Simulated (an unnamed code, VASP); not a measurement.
ZnO in VASP and in the unnamed code

```xyz
2
Lattice="0.0000 2.1694 2.1152 2.1694 0.0000 2.1152 2.1694 2.1694 0.0000" Properties=species:S:1:pos:R:3 pbc="T T T"
Zn    0.0000    0.0000    0.0000
O     2.1694    2.1694    2.1152
```

Change from the starting cell: strain +0.000 along x and y, -0.025 along z, atoms carried along.

Alike in both runs: task single point; functional LDA; k mesh 12 × 12 × 12; occupations gaussian, width 0.05 eV; no spin polarisation.

|  | VASP | unnamed code |
| --- | --- | --- |
| version | VASP 6.6.1 | unnamed code |
| potentials or method | VASP PAW LDA potentials, release 64 (Zn, O_h) | scalar-relativistic, plane waves, PAW |
| plane-wave cutoff (eV) | 1340 | 420 |
| valence electrons in the cell | 18 | 18 |

|  | VASP | unnamed code | unnamed code less VASP |
| --- | --- | --- | --- |
| gap on the k mesh at the Fermi level (eV) | 0.74 | 0.74 | -0.002 |
| least direct gap on the mesh (eV) | 2.07 | 2.08 | +0.004 |
| pressure (GPa) | -10.2 | -11.2 | -0.98 |
| traceless stress, the component that is largest in VASP (GPa) | 1.08 | 0.95 | -0.131 |

LDA's correlation is that of Perdew and Zunger in VASP and of Perdew and Wang (1992) in the unnamed code.
